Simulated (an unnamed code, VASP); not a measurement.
## One calculation of Si7Ge, two programs

```
CELL_PARAMETERS angstrom
5.45918 0.00000 0.00000
0.00000 5.45918 0.00000
0.00000 0.00000 5.45918
ATOMIC_POSITIONS crystal
Si 0.25260 0.25260 0.25260
Si 0.00000 0.50000 0.50000
Si 0.50000 0.50000 0.00000
Si 0.50000 0.00000 0.50000
Si 0.74740 0.25260 0.74740
Si 0.74740 0.74740 0.25260
Si 0.25260 0.74740 0.74740
Ge 0.00000 0.00000 0.91757
```

Alike in both runs: task single point; functional PBEsol; k mesh 6 × 6 × 6; occupations gaussian, width 0.03 eV; no spin polarisation.

|  | VASP | unnamed code |
| --- | --- | --- |
| version | VASP 6.6.1 | unnamed code |
| potentials or method | VASP PAW PBE potentials, release 64 (Si, Ge_d) | scalar-relativistic, plane waves, PAW |
| plane-wave cutoff (eV) | 520 | 420 |
| valence electrons in the cell | 42 | 42 |

```tsv
	VASP	unnamed code	unnamed code less VASP
gap on the k mesh at the Fermi level (eV)	none	none	-
pressure (GPa)	1.7	1.7	-0.04
traceless stress, the component that is largest in VASP (GPa)	-4.90	-4.92	-0.028
rms of the force components (eV/Å)	1.324	1.330	+0.0056
```

VASP's potentials were made for PBE, not for PBEsol. Atom by atom the forces differ by 0.007 eV/Å (rms over components). A gap of «none» marks a metal or a gap that the smearing closes.

Time and hardware:

|  | VASP | unnamed code |
| --- | --- | --- |
| wall time | not given | 5.7 s |
| run on | 1 core | 2 threads |
| processor | Intel Xeon Platinum 8259CL (Skylake/Cascade Lake) | Intel Xeon 6975P-C (Granite Rapids) |
| launch command | `mpirun -np 1 vasp_std > vasp.out` | `dft run input.yaml --threads 2 --pin off --max-ram 5120MiB --backend cpu --events-out ev --progress --plain --runs-dir out` |

Each time is that of a single run on a host shared with other jobs, which can slow it. A run may also have computed things that aren't shown. The unnamed code was a development build. These times show the scale of the cost.
